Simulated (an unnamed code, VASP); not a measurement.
**Two plane-wave programs on YbNi2**

```
Ni Yb
1.0
     0.00000    3.44225    3.44225
     3.44225    0.00000    3.44225
     3.44225    3.44225    0.00000
Ni Yb
4 2
Direct
  0.62500 0.62500 0.62500
  0.12500 0.62500 0.62500
  0.62500 0.62500 0.12500
  0.62500 0.12500 0.62500
  0.00000 0.00000 0.00000
  0.25000 0.25000 0.25000
```

Alike in both runs: task single point; functional r2SCAN; k mesh 6 × 6 × 6; no spin polarisation.

```csv
,VASP,unnamed code
version,VASP 6.6.1,unnamed code
potentials or method,"VASP PAW PBE potentials, release 64 (Ni, Yb)",PAW plane waves
plane-wave cutoff (eV),800,500
occupations,"fermi-dirac, width 0.1 eV",fermi-dirac
valence electrons in the cell,88,120
```

```tsv
	VASP	unnamed code	unnamed code less VASP
pressure (GPa)	10.7	10.3	-0.43
```

VASP's potentials were made for PBE, not for r2SCAN. VASP's potentials hold 88 valence electrons a cell and the unnamed code's 120, so a difference there can come from the potentials and not from the codes.

Spin-orbit coupling is off throughout.
